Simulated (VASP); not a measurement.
A run of VASP 6.6.1:

Contents of INCAR:

```
PREC     = Accurate       # precision mode
ENCUT    = 520            # plane-wave cutoff, eV
EDIFF    = 1E-6           # SCF threshold, eV
ISMEAR   = -1             # smearing method
SIGMA    = 0.02           # smearing width, eV
LREAL    = F              # projectors in reciprocal space
LASPH    = T              # aspherical terms in the spheres
NELM     = 80             # most SCF steps
ALGO     = Normal         # electronic algorithm
ISIF     = 2              # what is computed and relaxed
LWAVE    = F              # write WAVECAR
LCHARG   = F              # write CHGCAR
GGA      = PE             # functional
NBANDS   = 46             # bands
```

File KPOINTS:

```
regular mesh
0
Gamma
  12 12 2
```

POSCAR

```
Ga4Sb3N
1.0
    4.1490480536      0.0000000000      0.0000000000
   -2.0745240268      3.5931810160      0.0000000000
    0.0000000000      0.0000000000     13.6210969278
N Sb Ga
1 3 4
Direct
    0.6666666667      0.3333333333     -0.0035024747
    0.6666666667      0.3333333333      0.4986722662
    0.3333333333      0.6666666667      0.7698925839
    0.3333333333      0.6666666667      0.2274176071
    0.6666666667      0.3333333333      0.8543922272
    0.6666666667      0.3333333333      0.3013611899
    0.3333333333      0.6666666667      0.5748153656
    0.3333333333      0.6666666667      0.0269512348
```

Potentials or basis: VASP PAW PBE potentials, release 64 (N, Sb, Ga_d).

The run is started by

```bash
$ cat potpaw_PBE.64/N/POTCAR potpaw_PBE.64/Sb/POTCAR potpaw_PBE.64/Ga_d/POTCAR > POTCAR
$ mpirun -np 1 vasp_std > vasp.out
```

Hardware: 1 thread of AMD EPYC 9R45 96-Core Processor (Zen 5), with other jobs on the host.

Problem. How long does it take, and how much memory?

Solution. Wall time 4.5 min on 1 thread of AMD EPYC 9R45 96-Core Processor (Zen 5) (shared host), peak memory 0.47 GiB. Counts: scf iterations 17, k points 38.
